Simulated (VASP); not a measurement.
# AlCu6 (Fm-3m) in VASP: further runs, part 2 of 2

VASP 6.6.1.

### 3 Single point, PBE

Input file INCAR:

```
PREC = Accurate
ENCUT = 600
EDIFF = 1E-6
ISMEAR = 0
SIGMA = 0.2
LREAL = F
LASPH = T
NELM = 120
ALGO = Normal
ISIF = 2
LWAVE = F
LCHARG = T
GGA = PE
LELF = T
LVHAR = T
NBANDS = 44
GGA_COMPAT = F
```

Input file KPOINTS:

```
Automatic mesh
0
Gamma
  4 4 4
```

Input file POSCAR:

```
AlCu6
1.0
    0.0000000000      3.6101486342      3.6101486342
    3.6101486342      0.0000000000      3.6101486342
    3.6101486342      3.6101486342      0.0000000000
Al Cu
1 6
Direct
    0.0000000000      0.0000000000      0.0000000000
    0.5000000000      0.5000000000      0.0000000000
    0.5000000000      0.0000000000      0.5000000000
    0.0000000000      0.0000000000      0.5000000000
    0.0000000000      0.5000000000      0.0000000000
    0.0000000000      0.5000000000      0.5000000000
    0.5000000000      0.0000000000      0.0000000000
```

Potentials or basis: VASP PAW PBE potentials, release 64 (Al, Cu).

Started as:

```
> cat potpaw_PBE.64/Al/POTCAR potpaw_PBE.64/Cu/POTCAR > POTCAR
> mpirun -np 1 vasp_std > vasp.out
```

OUTCAR:

```text
PREC = Accurate
   ENCUT = 600
   EDIFF = 1E-6
   ISMEAR = 0
   LREAL = F
   LASPH = T
   NELM = 120
   ISIF = 2
   GGA = PE

 ion  position               nearest neighbor table
   1  0.000  0.000  0.000-   4 2.55   5 2.55   7 2.55   3 2.55   4 2.55   6 2.55   2 2.55   5 2.55
                             6 2.55   2 2.55   3 2.55   7 2.55
   2  0.500  0.500  0.000-   5 2.55   7 2.55   3 2.55   6 2.55   1 2.55   3 2.55   7 2.55   1 2.55
                             5 2.55   6 2.55
   3  0.500  0.000  0.500-   4 2.55   7 2.55   1 2.55   2 2.55   7 2.55   2 2.55   6 2.55   1 2.55
                             4 2.55   6 2.55
   4  0.000  0.000  0.500-   1 2.55   3 2.55   6 2.55   1 2.55   5 2.55   7 2.55   5 2.55   6 2.55
                             3 2.55   7 2.55
   5  0.000  0.500  0.000-   1 2.55   2 2.55   6 2.55   4 2.55   6 2.55   1 2.55   4 2.55   7 2.55
                             2 2.55   7 2.55
   6  0.000  0.500  0.500-   4 2.55   5 2.55   1 2.55   2 2.55   5 2.55   1 2.55   3 2.55   4 2.55
                             2 2.55   3 2.55
   7  0.500  0.000  0.000-   1 2.55   2 2.55   3 2.55   3 2.55   4 2.55   2 2.55   5 2.55   1 2.55
                             4 2.55   5 2.55

  LATTYP: Found a face centered cubic cell.
 ALAT       =     7.2202972684

  Lattice vectors:

 A1 = (   0.0000000000,   3.6101486342,   3.6101486342)
 A2 = (   3.6101486342,   0.0000000000,   3.6101486342)
 A3 = (   3.6101486342,   3.6101486342,   0.0000000000)

Analysis of symmetry for initial positions (statically):
=====================================================================
 Subroutine PRICEL returns:
 Original cell was already a primitive cell.

 Routine SETGRP: Setting up the symmetry group for a
 face centered cubic supercell.

 Subroutine GETGRP returns: Found 48 space group operations
 (whereof 48 operations were pure point group operations)
 out of a pool of 48 trial point group operations.

The static configuration has the point symmetry O_h .

[... 128 lines left out ...]
  Thomas-Fermi vector in A             =   2.590788
   LORBIT       =      0    0 simple, 1 ext, 2 COOP (PROOUT), +10 PAW based schemes
   GGA     = PE    functional components
   LHFCALC =     F    Hartree Fock is set to
   AEXX    =    0.0000 exact exchange contribution
   IVDW    =     0    specifies the selected vdW correction
   LEPSILON=     F    determine dielectric tensor
   LRPA    =     F    only Hartree local field effects (RPA)
 non-spin polarized calculation
 Gauss-broadening in eV      SIGMA  =   0.20
  energy-cutoff  :      600.00
  volume of cell :       94.10
 maximum number of plane-waves:      3156
 NGX is ok and might be reduce to    42

 number of electron      68.9999999 magnetization

 Free energy of the ion-electron system (eV)
  ---------------------------------------------------
  ext. energy  EPLUGINS =         0.00000000
  ---------------------------------------------------
  free energy    TOTEN  =       -26.00744605 eV

  energy without entropy =      -25.91286114  energy(sigma->0) =      -25.96015360

 E-fermi :   6.4548     XC(G=0): -11.7277

 val. band max:        6.3579343305   @ k =   0.5000   0.2500   0.0000
 cond. band min:       6.5065834006   @ k =  -0.2500   0.2500   0.0000
 fundamental gap:      0.1486490700
 Fermi energy:         6.4547586796

 k-point     1 :       0.0000    0.0000    0.0000
  band No.  band energies     occupation
      1      -2.7899      2.00000
      2       1.3466      2.00000
      3       2.0562      2.00000
      4       2.0562      2.00000
      5       2.0562      2.00000
      6       2.4510      2.00000
[... 365 lines left out ...]
     43      14.3236      0.00000
     44      15.7003      0.00000

------------------------ aborting loop because EDIFF is reached ----------------------------------------

  FORCE on cell =-STRESS in cart. coord.  units (eV):
  Direction    XX          YY          ZZ          XY          YZ          ZX
  --------------------------------------------------------------------------------------
  -------------------------------------------------------------------------------------
  Total        0.3815766      0.3815766      0.3815766     -0.0000000     -0.0000000      0.0000000
  in kB        6.4966146      6.4966146      6.4966146     -0.0000000     -0.0000000      0.0000000
  external PRESSURE =       6.4966146 kB  Pullay stress =       0.0000000 kB

 VOLUME and BASIS-vectors are now :
 -----------------------------------------------------------------------------
  energy-cutoff  :      600.00
  volume of cell :       94.10
      direct lattice vectors                 reciprocal lattice vectors
     0.000000000  3.610148634  3.610148634    -0.138498453  0.138498453  0.138498453
     3.610148634  0.000000000  3.610148634     0.138498453 -0.138498453  0.138498453
     3.610148634  3.610148634  0.000000000     0.138498453  0.138498453 -0.138498453

 POSITION                                       TOTAL-FORCE (eV/Angst)
 -----------------------------------------------------------------------------------
      0.00000      0.00000      0.00000         0.000000     -0.000000     -0.000000
      1.80507      1.80507      3.61015        -0.000000     -0.000000     -0.000000
      1.80507      3.61015      1.80507        -0.000000     -0.000000     -0.000000
      1.80507      1.80507      0.00000         0.000000     -0.000000     -0.000000
      1.80507      0.00000      1.80507        -0.000000     -0.000000      0.000000
      3.61015      1.80507      1.80507         0.000000      0.000000     -0.000000
      0.00000      1.80507      1.80507        -0.000000      0.000000     -0.000000
 -----------------------------------------------------------------------------------
    total drift:                               -0.000000     -0.000000      0.000000

  FREE ENERGIE OF THE ION-ELECTRON SYSTEM (eV)
  ---------------------------------------------------
  free  energy   TOTEN  =       -26.0074460491 eV

  energy  without entropy=      -25.9128611413  energy(sigma->0) =      -25.96015360
```

It took 41 s on 1 thread of Intel Xeon 8481C, shared host; peak memory 0.25 GiB.

What came out:

| Item | Value |
| --- | --- |
| Free energy | -26.0074 eV |
| Pressure | 0.6 GPa |
| Band gap on the k mesh | zero (an odd number of electrons rules out a gap without spin polarisation) |

Caveat: the k points lie up to 0.38 Å⁻¹ apart, too coarse for converged energies and pressures of a metal.

The gap in the log of VASP goes by the Fermi energy; the results here count the filled bands.